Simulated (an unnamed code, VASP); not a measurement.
**BaMgPF: VASP beside the unnamed code**

```
Ba P Mg F
1.0
     4.28633    0.00000    0.00000
     0.00000    4.28633    0.00000
     0.00000    0.00000    9.42990
Ba P Mg F
2 2 2 2
Direct
  0.50000 0.00000 0.16243
  0.00000 0.50000 0.83757
  0.50000 0.00000 0.65461
  0.00000 0.50000 0.34539
  0.50000 0.50000 0.50000
  0.00000 0.00000 0.50000
  0.50000 0.50000 0.00000
  0.00000 0.00000 0.00000
```

Alike in both runs: functional PBE; dispersion D3(BJ); k mesh 6 × 6 × 4; occupations gaussian, width 0.02 eV; no spin polarisation.

The unnamed code relaxed the structure, and its values are those at the end. VASP's run is a single point on that final structure, the one shown.

|  | VASP | unnamed code |
| --- | --- | --- |
| version | VASP 6.6.1 | unnamed code |
| potentials or method | VASP PAW PBE potentials, release 64 (Ba_sv, P, Mg_sv, F) | scalar-relativistic, plane waves, PAW |
| plane-wave cutoff (eV) | 840 | 420 |
| valence electrons in the cell | 64 | 64 |

|  | VASP | unnamed code | unnamed code less VASP |
| --- | --- | --- | --- |
| gap on the k mesh at the Fermi level (eV) | 1.77 | 1.79 | +0.021 |
| least direct gap on the mesh (eV) | 1.77 | 1.79 | +0.021 |
| pressure (GPa) | 0.6 | 0.0 | -0.61 |
| rms of the force components (eV/Å) | 0.040 | 0.000 | -0.0394 |

Spin-orbit coupling is off throughout.

Run times:

- unnamed code: 39 s of wall time on 4 threads of an Arm Neoverse V2, started by `dft run input.yaml --threads 4 --pin off --max-ram 10240MiB --backend cpu --events-out ev --progress --plain --runs-dir out`.

Each time is that of a single run on a host shared with other jobs, which can slow it. The unnamed code's time covers its whole relaxation, of 10 steps. The unnamed code was a development build.
